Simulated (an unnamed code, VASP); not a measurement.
# One calculation of ZnS, two programs

```
Zn S
1.0
     6.78670   -0.00612    0.00000
     0.00359    3.93200    0.00000
     0.00000    0.00000   29.37246
Zn S
4 4
Direct
  0.29129 0.75003 0.25435
  0.79124 0.24986 0.25434
  0.45876 0.25010 0.32444
  0.95871 0.75001 0.32442
  0.95762 0.74991 0.23635
  0.45761 0.25001 0.23634
  0.29238 0.75009 0.34242
  0.79239 0.24999 0.34244
```

Change from the starting cell: the structure that the rattled cell fell into.

Alike in both runs: functional PBE; k mesh 4 × 4 × 1; occupations gaussian, width 0.1 eV; no spin polarisation.

The unnamed code relaxed the structure, and its values are those at the end. VASP's run is a single point on that final structure, the one shown.

|  | VASP | unnamed code |
| --- | --- | --- |
| version | VASP 6.6.1 | unnamed code |
| potentials or method | VASP PAW PBE potentials, release 64 (Zn, S) | scalar-relativistic, plane waves, PAW |
| plane-wave cutoff (eV) | 520 | 420 |
| valence electrons in the cell | 72 | 72 |

```tsv
	VASP	unnamed code	unnamed code less VASP
gap on the k mesh at the Fermi level (eV)	2.55	2.56	+0.005
least direct gap on the mesh (eV)	2.55	2.56	+0.005
rms of the force components (eV/Å)	0.010	0.002	-0.0077
```

Cost of the runs:

|  | unnamed code | VASP |
| --- | --- | --- |
| wall time | 160 s | not given |
| run on | 1 thread | 1 core |
| processor | Arm Neoverse V1 | Intel Xeon Platinum 8259CL (Skylake/Cascade Lake) |
| launch command | `dft run input.yaml --threads 1 --pin off --max-ram 2560MiB --backend cpu --events-out ev --progress --plain --runs-dir out` | `mpirun -np 1 vasp_std > vasp.out` |

Each time is that of a single run on a host shared with other jobs, which can slow it. The unnamed code's time covers its whole relaxation, of 4 steps. The unnamed code was a development build. These times show the scale of the cost.
